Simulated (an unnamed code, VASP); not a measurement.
HC2Cl5: VASP beside the unnamed code

```
H C Cl
1.0
    11.18351    0.00000    0.00000
     0.00000   11.78887    0.00000
     0.00000    0.00000    6.78077
H C Cl
4 8 20
Direct
  0.27193 0.25000 0.83579
  0.22807 0.75000 0.33579
  0.77193 0.25000 0.66421
  0.72807 0.75000 0.16421
  0.07888 0.25000 0.84062
  0.42112 0.75000 0.34062
  0.57888 0.25000 0.65938
  0.92112 0.75000 0.15938
  0.20171 0.25000 0.94847
  0.29829 0.75000 0.44847
  0.70171 0.25000 0.55153
  0.79829 0.75000 0.05153
  0.07182 0.37297 0.68660
  0.42818 0.62703 0.18660
  0.57182 0.12703 0.81340
  0.92818 0.87297 0.31340
  0.92818 0.62703 0.31340
  0.57182 0.37297 0.81340
  0.42818 0.87297 0.18660
  0.07182 0.12703 0.68660
  0.95712 0.25000 0.00894
  0.54288 0.75000 0.50894
  0.45712 0.25000 0.49106
  0.04288 0.75000 0.99106
  0.22087 0.12612 0.09469
  0.27913 0.87388 0.59469
  0.72087 0.37388 0.40531
  0.77913 0.62612 0.90531
  0.77913 0.87388 0.90531
  0.72087 0.12612 0.40531
  0.27913 0.62612 0.59469
  0.22087 0.37388 0.09469
```

Alike in both runs: functional PBE; k mesh 2 × 2 × 4; occupations gaussian, width 0.02 eV; no spin polarisation.

The unnamed code relaxed the structure, and its values are those at the end. VASP's run is a single point on that final structure, the one shown.

|  | VASP | unnamed code |
| --- | --- | --- |
| version | VASP 6.6.1 | unnamed code |
| potentials or method | VASP PAW PBE potentials, release 64 (H, C, Cl) | scalar-relativistic, plane waves, PAW |
| plane-wave cutoff (eV) | 520 | 420 |
| valence electrons in the cell | 176 | 176 |

```csv
,VASP,unnamed code,unnamed code less VASP
gap on the k mesh at the Fermi level (eV),4.73,4.67,-0.059
least direct gap on the mesh (eV),4.73,4.67,-0.059
pressure (GPa),-0.3,0.0,+0.27
rms of the force components (eV/Å),0.059,0.002,-0.0578
```

Run times:

- unnamed code: 8.7 min of wall time on 8 threads of an Intel Xeon at 2.5 GHz (Skylake/Cascade Lake), started by `dft run input.yaml --threads 8 --pin off --max-ram 22528MiB --backend cpu --events-out ev --progress --plain --runs-dir out`.

Each run was timed once on a shared host, so it is rough. The unnamed code's time covers its whole relaxation, of 13 steps. The unnamed code was a development build. These times show the scale of the cost.
